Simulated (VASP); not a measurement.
# Cs (I4/mmm) in VASP: single point with r2SCAN

Aim: the single point of Cs with r2SCAN.

All numbers are computed with VASP 6.6.1; they aren't measurements. Logs are shortened: lines on timing, memory, paths and dates and some standing lists are left out, and cuts for length are marked.

### Step 1. The cell of the first run

Symmetry: I4/mmm, No. 139, tetragonal system. Conventional cell: a = 6.330 Å, b = 6.330 Å, c = 6.194 Å, α = 90.00°, β = 90.00°, γ = 90.00°.

### Step 2. Single point, r2SCAN

Contents of POSCAR:

```
Cs
1.0
   -3.1649850666      3.1649850666      3.0972334767
    3.1649850666     -3.1649850666      3.0972334767
    3.1649850666      3.1649850666     -3.0972334767
Cs
1
Direct
    0.0000000000      0.0000000000      0.0000000000
```

Contents of INCAR.step1:

```
SYSTEM = Cs
PREC = Accurate ; ENCUT = 520
ISMEAR = -1 ; SIGMA = 0.1
LREAL = .FALSE. ; LASPH = .TRUE.
NELM = 60 ; NBANDS = 10
GGA = PE ; ALGO = Normal
EDIFF = 1E-4 ; LWAVE = .TRUE.
LCHARG = .FALSE.
```

Contents of INCAR.step2:

```
SYSTEM = Cs
PREC = Accurate ; ENCUT = 520
EDIFF = 1E-6 ; ISMEAR = -1
SIGMA = 0.1 ; LREAL = .FALSE.
LASPH = .TRUE. ; NELM = 60
ALGO = Normal ; ISIF = 2
LWAVE = .FALSE. ; LCHARG = .FALSE.
METAGGA = R2SCAN ; LMIXTAU = .TRUE.
NBANDS = 10 ; ISTART = 1
```

Contents of KPOINTS:

```
regular mesh
0
G
  11 11 11
  0 0 0
```

Potentials or basis: VASP PAW PBE potentials, release 64 (Cs_sv).

On the command line:

```bash
$ cat potpaw_PBE.64/Cs_sv/POTCAR > POTCAR
$ cp INCAR.step1 INCAR
$ mpirun -np 1 vasp_std > vasp.out
$ cp INCAR.step2 INCAR
$ mpirun -np 1 vasp_std > vasp.out
```

OUTCAR:

```text
SYSTEM = Cs
   PREC = Accurate
   ENCUT = 520
   EDIFF = 1E-6
   ISMEAR = -1
   LREAL = .FALSE.
   LASPH = .TRUE.
   NELM = 60
   ISIF = 2
   METAGGA = R2SCAN
   ISTART = 1

 ion  position               nearest neighbor table
   1  0.000  0.000  0.000-

  LATTYP: Found a body centered tetragonal cell.
 ALAT       =     6.3299701332
 C/A-ratio  =     0.9785933935

  Lattice vectors:

 A1 = (  -3.1649850666,   3.1649850666,   3.0972334767)
 A2 = (   3.1649850666,  -3.1649850666,   3.0972334767)
 A3 = (   3.1649850666,   3.1649850666,  -3.0972334767)

Analysis of symmetry for initial positions (statically):
=====================================================================
 Subroutine PRICEL returns:
 Original cell was already a primitive cell.

 Routine SETGRP: Setting up the symmetry group for a
 body centered tetragonal supercell.

 Subroutine GETGRP returns: Found 16 space group operations
 (whereof 16 operations were pure point group operations)
 out of a pool of 16 trial point group operations.

The static configuration has the point symmetry D_4h.

Analysis of symmetry for dynamics (positions and initial velocities):
=====================================================================
 Subroutine PRICEL returns:
 Original cell was already a primitive cell.

 Routine SETGRP: Setting up the symmetry group for a
 body centered tetragonal supercell.

 Subroutine GETGRP returns: Found 16 space group operations
 (whereof 16 operations were pure point group operations)
 out of a pool of 16 trial point group operations.

The dynamic configuration has the point symmetry D_4h.

 Subroutine INISYM returns: Found 16 space group operations
 (whereof 16 operations are pure point group operations),
 and found     1 'primitive' translations

----------------------------------------------------------------------------------------

                                     Primitive cell

  volume of cell :     124.1016

  direct lattice vectors                    reciprocal lattice vectors
    -3.164985067  3.164985067  3.097233477     0.000000000  0.157978628  0.161434391
     3.164985067 -3.164985067  3.097233477     0.157978628  0.000000000  0.161434391
     3.164985067  3.164985067 -3.097233477     0.157978628  0.157978628  0.000000000

  length of vectors
     5.443079657  5.443079657  5.443079657     0.225872330  0.225872330  0.223415519

  position of ions in fractional coordinates (direct lattice)
     0.000000000  0.000000000  0.000000000

  ion indices of the primitive-cell ions
   primitive index   ion index
                 1           1

----------------------------------------------------------------------------------------

 KPOINTS: regular mesh

Automatic generation of k-mesh.
 Grid dimensions read from file:
 generate k-points for:   11   11   11

 Generating k-lattice:

  Cartesian coordinates                     Fractional coordinates (reciprocal lattice)
     0.000000000  0.014361693  0.014675854     0.090909091  0.000000000  0.000000000
     0.014361693  0.000000000  0.014675854     0.000000000  0.090909091  0.000000000
     0.014361693  0.014361693  0.000000000     0.000000000  0.000000000  0.090909091

  Length of vectors
     0.020533848  0.020533848  0.020310502

  Shift w.r.t. Gamma in fractional coordinates (k-lattice)
     0.000000000  0.000000000  0.000000000

 Subroutine IBZKPT returns following result:
 ===========================================

 Found    126 irreducible k-points:

 Following reciprocal coordinates:
            Coordinates               Weight
  0.000000  0.000000  0.000000      1.000000
  0.090909  0.000000  0.000000      8.000000
  0.181818 -0.000000  0.000000      8.000000
  0.272727  0.000000 -0.000000      8.000000
  0.363636 -0.000000  0.000000      8.000000
  0.454545  0.000000  0.000000      8.000000
[... 16 lines left out ...]
 -0.272727  0.181818  0.000000     16.000000
 -0.181818  0.181818  0.000000      4.000000
 [... further k-points ...]
   k-points           NKPTS =    126   k-points in BZ     NKDIM =    126   number of bands    NBANDS=     10
   number of dos      NEDOS =    301   number of ions     NIONS =      1
   total plane-waves  NPLWV =  64000
   dimension x,y,z NGX =    40 NGY =   40 NGZ =   40
   dimension x,y,z NGXF=    80 NGYF=   80 NGZF=   80
   ions per type =               1
   NGX,Y,Z   is equivalent  to a cutoff of  12.22, 12.22, 12.22 a.u.
   NGXF,Y,Z  is equivalent  to a cutoff of  24.43, 24.43, 24.43 a.u.
 SYSTEM =  Cs
   PREC   = accura    normal or accurate (medium, high low for compatibility)
   ISTART =      1    job   : 0-new  1-cont  2-samecut
   ICHARG =      0    charge: 1-file 2-atom 10-const
   ISPIN  =      1    spin polarized calculation?
   LNONCOLLINEAR =      F non collinear calculations
   LSORBIT =      F    spin-orbit coupling
   LASPH  =      T    aspherical Exc in radial PAW
   ENCUT  =  520.0 eV  38.22 Ry    6.18 a.u.  10.12 10.12 10.12*2*pi/ulx,y,z
   NELM   =     60;   NELMIN=  2; NELMDL=  0     # of ELM steps
   EDIFF  = 0.1E-05   stopping-criterion for ELM
   LREAL  =      F    real-space projection
   EDIFFG = 0.1E-04   stopping-criterion for IOM
   NSW    =      0    number of steps for IOM
   IBRION =     -1    ionic relax: 0-MD 1-quasi-New 2-CG
   NFREE  =      0    steps in history (QN), initial steepest desc. (CG)
   ISIF   =      2    stress and relaxation
   ISYM   =      2    0-nonsym 1-usesym 2-fastsym
   POTIM  = 0.5000    time-step for ionic-motion
   TEBEG  =    0.0;   TEEND  =   0.0 temperature during run
   PSTRESS=    0.0 pullay stress
   NELECT =       9.0000    total number of electrons
   NUPDOWN=      -1.0000    fix difference up-down
   EMIN   =  10.00;   EMAX   =-10.00  energy-range for DOS
   EFERMI =   0.00;   METHOD = LEGACY
   ISMEAR =    -1;   SIGMA  =   0.10  broadening in eV -4-tet -1-fermi 0-gaus
   EFERMI_NEDOS =   21; number of points for ismear=-14 and -15
   IALGO  =     38    algorithm
   IMIX   =      4    mixing-type and parameters
     AMIX     =   0.40;   BMIX     =  1.00
     AMIX_MAG =   1.60;   BMIX_MAG =  1.00
  volume/ion in A,a.u.               =     124.10       837.48
  Fermi-wavevector in a.u.,A,eV,Ry     =   0.682700  1.290116  6.341394  0.466079
  Thomas-Fermi vector in A             =   1.761850
   LORBIT       =      0    0 simple, 1 ext, 2 COOP (PROOUT), +10 PAW based schemes
   METAGGA = R2SCAN    functional components
   LHFCALC =     F    Hartree Fock is set to
   AEXX    =    0.0000 exact exchange contribution
   IVDW    =     0    specifies the selected vdW correction
   LEPSILON=     F    determine dielectric tensor
   LRPA    =     F    only Hartree local field effects (RPA)
 non-spin polarized calculation
  energy-cutoff  :      520.00
  volume of cell :      124.10
 maximum number of plane-waves:      3369
   NGX = 21   NGY = 21   NGZ = 21

 number of electron       8.9999998 magnetization

 Free energy of the ion-electron system (eV)
  ---------------------------------------------------
  ext. energy  EPLUGINS =         0.00000000
  ---------------------------------------------------
  free energy    TOTEN  =       -25.03821250 eV

  energy without entropy =      -25.00083075  energy(sigma->0) =      -25.01952163

 E-fermi :   0.3588     XC(G=0):  -5.4392

 val. band max:        0.3490270558   @ k =  -0.1818   0.4545   0.0909
 cond. band min:       0.3667994096   @ k =  -0.4545   0.4545   0.0000
 fundamental gap:      0.0177723537
 Fermi energy:         0.3587772203

 k-point     1 :       0.0000    0.0000    0.0000
  band No.  band energies     occupation
      1     -24.4803      2.00000
      2     -10.8567      2.00000
      3     -10.8567      2.00000
      4     -10.8566      2.00000
      5      -1.3465      2.00000
      6       3.0646      0.00000
      7       3.1569      0.00000
      8       3.1569      0.00000
      9       3.8853      0.00000
     10       4.0151      0.00000

 k-point     2 :       0.0909    0.0000    0.0000
  band No.  band energies     occupation
      1     -24.4799      2.00000
      2     -10.8654      2.00000
      3     -10.8595      2.00000
      4     -10.8567      2.00000
      5      -1.2560      2.00000
      6       2.9895      0.00000
      7       3.0455      0.00000
      8       3.2059      0.00000
      9       3.7962      0.00000
     10       3.9187      0.00000

 k-point     3 :       0.1818   -0.0000    0.0000
  band No.  band energies     occupation
      1     -24.4788      2.00000
      2     -10.8888      2.00000
      3     -10.8671      2.00000
      4     -10.8569      2.00000
      5      -0.9937      2.00000
      6       2.6328      0.00000
      7       2.7467      0.00000
      8       3.4579      0.00000
      9       3.7603      0.00000
     10       3.8796      0.00000

 k-point     4 :       0.2727    0.0000   -0.0000
  band No.  band energies     occupation
      1     -24.4774      2.00000
      2     -10.9190      2.00000
      3     -10.8770      2.00000
      4     -10.8573      2.00000
      5      -0.5872      1.99984
      6       2.1096      0.00000
      7       2.4917      0.00000
      8       3.8713      0.00000
      9       3.8782      0.00000
     10       3.9246      0.00000
[... 222 lines left out ...]
 k-point    22 :      -0.3636    0.1818   -0.0000
  band No.  band energies     occupation
      1     -24.4767      2.00000
      2     -10.9272      2.00000
      3     -10.8806      2.00000
      4     -10.8635      2.00000
      5      -0.3657      1.99857
      6       1.9840      0.00000
      7       2.3034      0.00000
      8       3.6406      0.00000
      9       4.0581      0.00000
     10       4.2811      0.00000

 k-point    23 :      -0.2727    0.1818    0.0000
  band No.  band energies     occupation
      1     -24.4779      2.00000
      2     -10.9071      2.00000
      3     -10.8712      2.00000
      4     -10.8593      2.00000
      5      -0.7546      1.99997
      6       2.3010      0.00000
      7       2.6042      0.00000
      8       3.6002      0.00000
      9       3.7393      0.00000
     10       4.1062      0.00000

 k-point    24 :      -0.1818    0.1818    0.0000
  band No.  band energies     occupation
      1     -24.4788      2.00000
      2     -10.8889      2.00000
      3     -10.8665      2.00000
      4     -10.8564      2.00000
      5      -1.0013      2.00000
      6       2.5788      0.00000
      7       2.8197      0.00000
      8       3.5024      0.00000
      9       3.6662      0.00000
     10       3.9407      0.00000

 [... further k-points ...]

------------------------ aborting loop because EDIFF is reached ----------------------------------------

  FORCE on cell =-STRESS in cart. coord.  units (eV):
  Direction    XX          YY          ZZ          XY          YZ          ZX
  --------------------------------------------------------------------------------------
  -------------------------------------------------------------------------------------
  Total       -0.0174099     -0.0174099     -0.0070461      0.0000000      0.0000000      0.0000000
  in kB       -0.2247649     -0.2247649     -0.0909664      0.0000000      0.0000000      0.0000000
  external PRESSURE =      -0.1801654 kB  Pullay stress =       0.0000000 kB

 VOLUME and BASIS-vectors are now :
 -----------------------------------------------------------------------------
  energy-cutoff  :      520.00
  volume of cell :      124.10
      direct lattice vectors                 reciprocal lattice vectors
    -3.164985067  3.164985067  3.097233477     0.000000000  0.157978628  0.161434391
     3.164985067 -3.164985067  3.097233477     0.157978628  0.000000000  0.161434391
     3.164985067  3.164985067 -3.097233477     0.157978628  0.157978628  0.000000000

 POSITION                                       TOTAL-FORCE (eV/Angst)
 -----------------------------------------------------------------------------------
      0.00000      0.00000      0.00000        -0.000000     -0.000000      0.000000
 -----------------------------------------------------------------------------------
    total drift:                               -0.000000     -0.000000     -0.000000

  FREE ENERGIE OF THE ION-ELECTRON SYSTEM (eV)
  ---------------------------------------------------
  free  energy   TOTEN  =       -25.0382125048 eV

  energy  without entropy=      -25.0008307453  energy(sigma->0) =      -25.01952163
```

Wall time 12 min (1 thread of Oxide Virtual Turin-like, shared host); peak memory 0.32 GiB.

Results:

| Property | Result |
| --- | --- |
| Free energy | -25.0382 eV |
| Pressure | 0.0 GPa |
| Band gap on the k mesh | zero (an odd number of electrons rules out a gap without spin polarisation) |

Levels at points of the mesh, in eV from the Fermi level:
```tsv
k point	band 2	band 3	band 4	band 5	band 6	band 7	band 8	band 9
(0.00, 0.00, 0.00)	-11.22	-11.22	-11.22	-1.71	2.71	2.80	2.80	3.53
```

Caveat: the PAW data sets were made with another functional, which shifts forces and pressure a little; spin-orbit coupling is left out, which moves the levels of the heavy elements.
